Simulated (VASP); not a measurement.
Runs of VASP 6.6.1 on C. The structure is that of space group P6_3/mmc (No. 194), or close to it. The cells are those of the table. 

```tsv
task	cell	k mesh	gap on the mesh (eV)	pressure (GPa)
single point	a = 1.733, b = 1.733, c = 9.141 Å, angles 90.0, 90.0, 120.0°, 2 atoms	17 × 17 × 9	none	(a)
single point	a = 1.778, b = 1.778, c = 9.379 Å, angles 90.0, 90.0, 120.0°, 2 atoms	23 × 23 × 4	none	(b)
single point	a = 1.685, b = 1.685, c = 8.891 Å, angles 90.0, 90.0, 120.0°, 2 atoms	23 × 23 × 4	none	9.3
single point	a = 1.661, b = 1.661, c = 8.760 Å, angles 90.0, 90.0, 120.0°, 2 atoms	23 × 23 × 4	none	16.7
relaxation of cell and atoms	relaxed from a = 2.107, b = 2.107, c = 3.441 Å, angles 90.0, 90.0, 120.0°, 2 atoms	17 × 17 × 9	none	0.1
single point	a = 1.800, b = 1.800, c = 9.493 Å, angles 90.0, 90.0, 120.0°, 2 atoms	23 × 23 × 4	none	-5.2
```

Alike in all rows: level RPBE; potentials or basis VASP PAW PBE potentials, release 64 (C); no spin polarisation; cutoff (eV) 600; smearing fermi-dirac 0.1 eV.

Task: Fill in the values left out.

Result: (a) -0.3; (b) -3.0.

Caveats: the PAW data sets were made with another functional, which shifts forces and pressure a little; this functional lacks dispersion, which binds layers or chains, so the pressure and a relaxed spacing across them are unreliable (at least some runs); the cell stands under tension (at least some runs); the stress differs along the axes, from 0 to 14 GPa (at least some runs); the stress differs along the axes, from 0 to 25 GPa (at least some runs); a cell axis changed by over 15 % at a fixed basis, so the end point is rough (at least some runs); the stress differs along the axes, from -8 to -0 GPa (at least some runs).

A gap of «none» marks levels without a gap at the run's occupations.

Wall-clock times with 2 atoms in the input: RPBE single point (5 runs), 27 to 44 s each; RPBE cell relaxation, 5.5 min. They ran on one MPI rank of various Intel Xeon processors. Launch command: `mpirun -np 1 vasp_std > vasp.out`. The times give a sense of scale, and aren't a controlled comparison. The hosts were shared, so the times are rough.
